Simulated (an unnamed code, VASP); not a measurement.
# Two plane-wave programs on WC

```
W C
1.0
     2.90050    0.00000    0.00000
    -1.45025    2.51191    0.00000
     0.00000    0.00000    2.82900
W C
1 1
Direct
  0.00000 0.00000 0.00000
  0.60584 0.30292 0.45438
```

Change from the starting cell: all C atoms moved +0.200 Å, as atom 2 towards its neighbour atom 1 (W) at 2.192 Å.

Alike in both runs: task single point; functional PBEsol; k mesh 18 × 18 × 16; occupations methfessel-paxton of order 1, width 0.2 eV; no spin polarisation.

|  | VASP | unnamed code |
| --- | --- | --- |
| version | VASP 6.6.1 | unnamed code |
| potentials or method | VASP PAW PBE potentials, release 64 (W_sv, C) | scalar-relativistic, plane waves, PAW |
| plane-wave cutoff (eV) | 520 | 420 |
| valence electrons in the cell | 18 | 18 |

The unnamed code gave:

| Property | Result |
| --- | --- |
| gap on the k mesh at the Fermi level (eV) | none |
| pressure (GPa) | 7.1 |
| traceless stress, the component that is largest in VASP (GPa) | 8.26 |
| rms of the force components (eV/Å) | 2.015 |

**Question.** Estimate VASP's values.

**Answer.** gap on the k mesh at the Fermi level (eV): none; pressure (GPa): 8.5; traceless stress, the component that is largest in VASP (GPa): 8.35; rms of the force components (eV/Å): 2.035.

VASP's potentials were made for PBE, not for PBEsol. Atom by atom the forces differ by 0.020 eV/Å (rms over components). A gap of «none» marks a metal or a gap that the smearing closes. The functional is the same, so the differences come from potentials, cutoffs and numerics.

Neither program's run includes spin-orbit coupling.

Cost of the runs:

- unnamed code: 33 s of wall time on 1 thread of an Intel Xeon at 2.7 GHz, started by `dft run input.yaml --threads 1 --pin off --max-ram 2560MiB --backend cpu --events-out ev --progress --plain --runs-dir out`.

Each run was timed once on a shared host, so it is rough. A time includes anything else that the run computed. The unnamed code was a development build.
